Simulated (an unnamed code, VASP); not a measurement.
# Two plane-wave programs on TiSi2

```
CELL_PARAMETERS angstrom
-1.47287 1.71213 4.21208
1.47287 -1.71213 4.21208
1.47287 1.71213 -4.21208
ATOMIC_POSITIONS crystal
Ti 0.00000 0.00000 0.00000
Si 0.67008 0.67008 0.00000
Si 0.32992 0.32992 0.00000
```

Alike in both runs: task relaxation of cell and atoms; functional PBE; k mesh 12 × 12 × 12; occupations fermi-dirac, width 0.05 eV; no spin polarisation; Hubbard terms Ti d U = 6.0 eV.

```csv
,VASP,unnamed code
version,VASP 6.6.1,unnamed code
potentials or method,"VASP PAW PBE potentials, release 64 (Ti_sv, Si)",unnamed-code PAW
plane-wave cutoff (eV),600,420
valence electrons in the cell,20,20
```

|  | VASP | unnamed code | unnamed code less VASP |
| --- | --- | --- | --- |
| gap on the k mesh at the Fermi level, each at its own relaxed structure (eV) | none | none | - |
| relaxed volume (Å³/atom) | 14.90 | 16.50 | +1.594 |
| relaxed length of the cell vector where the two differ most in proportion (Å) | 4.857 | 5.293 | +0.4354 |

The programs project onto different local orbitals, so the same U acts differently, and such runs can settle in different states. A gap of «none» marks a metal or a gap that the smearing closes.

Noted on the unnamed code's run: the volume moved by over 15 %; the plane-wave basis is chosen anew once the cell has moved, so the energies of steps on either side of that aren't comparable.

Run times:

|  | VASP | unnamed code |
| --- | --- | --- |
| wall time | not given | 130 s |
| run on | 1 core | 2 threads |
| processor | virtual AMD Turin | Arm Neoverse V2 |
| launch command | `mpirun -np 1 vasp_std > vasp.out` | `dft run input.yaml --threads 2 --pin off --max-ram 5632MiB --backend cpu --events-out ev --progress --plain --runs-dir out` |

Each run was timed once on a shared host, so it is rough. The unnamed code's time covers its whole relaxation, of 20 steps. The unnamed code was a development build.
